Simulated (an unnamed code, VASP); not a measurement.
**One calculation of Zr3Nb, two programs**

INCAR

```
SYSTEM = Zr3Nb
PREC     = Accurate       ! precision mode
ENCUT    = 500            ! plane-wave cutoff, eV
EDIFF    = 1E-7           ! SCF threshold, eV
ISMEAR   = 0              ! smearing method
SIGMA    = 0.1            ! smearing width, eV
LREAL    = .False.        ! projectors in reciprocal space
LASPH    = .True.         ! aspherical terms in the spheres
NELM     = 120            ! most SCF steps
ALGO     = Normal         ! electronic algorithm
ISIF     = 3              ! what is computed and relaxed
LWAVE    = .False.        ! write WAVECAR
LCHARG   = .False.        ! write CHGCAR
GGA      = PE             ! functional
IBRION   = 2              ! ionic algorithm
NSW      = 90             ! ionic steps
EDIFFG   = -0.04          ! ionic threshold
GGA_COMPAT= .False.      
NELMIN   = 4
```

File KPOINTS:

```
Automatic mesh
0
Gamma
  4 4 4
  0 0 0
```

File POSCAR:

```
Zr3Nb
1.0
    5.1159040958      0.0000000000      0.0000000000
    0.0000000000      5.1159040958      0.0000000000
    0.0000000000      0.0000000000      5.1159040958
Zr Nb
6 2
Direct
    0.0000000000      0.5000000000      0.2500000000
    0.0000000000      0.5000000000      0.7500000000
    0.2500000000      0.0000000000      0.5000000000
    0.7500000000      0.0000000000      0.5000000000
    0.5000000000      0.7500000000      0.0000000000
    0.5000000000      0.2500000000      0.0000000000
    0.0000000000      0.0000000000      0.0000000000
    0.5000000000      0.5000000000      0.5000000000
```

Input for the unnamed code:

```yaml
crystal:
  lattice:
    - [5.1159040958, 0.0, 0.0]
    - [0.0, 5.1159040958, 0.0]
    - [0.0, 0.0, 5.1159040958]
  atoms:
    - { symbol: Zr, position: [0.0, 0.5, 0.25] }
    - { symbol: Zr, position: [0.0, 0.5, 0.75] }
    - { symbol: Zr, position: [0.25, 0.0, 0.5] }
    - { symbol: Zr, position: [0.75, 0.0, 0.5] }
    - { symbol: Zr, position: [0.5, 0.75, 0.0] }
    - { symbol: Zr, position: [0.5, 0.25, 0.0] }
    - { symbol: Nb, position: [0.0, 0.0, 0.0] }
    - { symbol: Nb, position: [0.5, 0.5, 0.5] }
basis:
  ecutwfc: 420
kpoints:
  mp_grid: { grid: [4, 4, 4] }
hamiltonian:
  xc: pbe
scf:
  occupations: { method: gaussian, width: 0.1 }
  lower_state_search: "off"
output:
  forces: true
  stress: true
  eigenvalues: true
relax:
  adjacent_minimum: "off"
  f_tol: 0.04
  max_steps: 70
  cell: { stress_tol: 0.4 }
```

Alike in both runs: task relaxation of cell and atoms; functional PBE; k mesh 4 × 4 × 4; occupations gaussian, width 0.1 eV; no spin polarisation.

|  | VASP | unnamed code |
| --- | --- | --- |
| version | VASP 6.6.1 | unnamed code |
| potentials or method | VASP PAW PBE potentials, release 64 (Zr_sv, Nb_sv), cutoff 500 eV | scalar-relativistic, plane waves, PAW |
| valence electrons in the cell | 98 | 98 |

|  | VASP | unnamed code | unnamed code less VASP |
| --- | --- | --- | --- |
| gap on the k mesh at the Fermi level, each at its own relaxed structure (eV) | none | none | - |
| relaxed volume (Å³/atom) | 21.74 | 21.63 | -0.107 |
| relaxed cell length with the largest relative difference (Å) | 5.582 | 5.572 | -0.0092 |

A gap of «none» marks a metal or a gap that the smearing closes.

Noted on VASP's run: the volume moved by over 15 %.

Time and hardware:

- unnamed code: 27 s of wall time on 1 thread of an Intel Xeon 6975P-C (Granite Rapids), started by `dft run input.yaml --threads 1 --pin off --max-ram 2560MiB --backend cpu --events-out ev --progress --plain --runs-dir out`.

Each time is that of a single run on a shared host, so it is rough. The unnamed code's time covers its whole relaxation, of 5 steps. The unnamed code was a development build.
